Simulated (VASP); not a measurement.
Write the native input for VASP 6.6.1 that does the following.

```
Task                   : single point
Functional             : PBEsol
Potentials or basis    : VASP PAW PBE potentials, release 64 (Ra_sv, Si)
Cutoff                 : 500 eV
k mesh                 : 4 × 4 × 4
Occupations            : gaussian, width 0.05 eV
Spin                   : no spin polarisation
Dipole correction      : no
Further INCAR settings : ALGO = Normal; EDIFF = 1e-06; NBANDS = 16
```

The structure of RaSi2 lies in POSCAR:

```
RaSi2
1.0
    4.3367613372      0.0000000000      0.0000000000
   -2.1683806686      3.7557454882      0.0000000000
    0.0000000000      0.0000000000      5.3319702248
Ra Si
1 2
Direct
    0.0000000000      0.0000000000      0.0000000000
    0.3333333333      0.6666666667      0.5000000000
    0.6666666667      0.3333333333      0.5000000000
```

The input as run:

INCAR

```
ALGO = Normal ; EDIFF = 1E-6
ENCUT = 500 ; GGA = PS
GGA_COMPAT = F ; ISIF = 2
ISMEAR = 0 ; LASPH = T
LCHARG = F ; LREAL = F
LWAVE = F ; NBANDS = 16
NELM = 120 ; PREC = Accurate
SIGMA = 0.05
```

KPOINTS

```
k-points
0
Gamma
  4 4 4
```

Potentials or basis: VASP PAW PBE potentials, release 64 (Ra_sv, Si).

Command:

```bash
$ cat potpaw_PBE.64/Ra_sv/POTCAR potpaw_PBE.64/Si/POTCAR > POTCAR
$ mpirun -np 1 vasp_std > vasp.out
```

It gave:

* Pressure: -4.8 GPa
* Band gap on the k mesh: zero (bands 9 and 10 overlap by 0.76 eV)

Caveat: the k points lie up to 0.42 Å⁻¹ apart, too coarse for converged energies and pressures of a metal; the PAW data sets were made with another functional, which shifts forces and pressure a little; spin-orbit coupling is left out, which moves the levels of the heavy elements.

Run time: 13 s on 1 thread of Intel(R) Xeon(R) Platinum 8559C (Emerald Rapids), with other jobs on the host, peak memory 0.19 GiB.
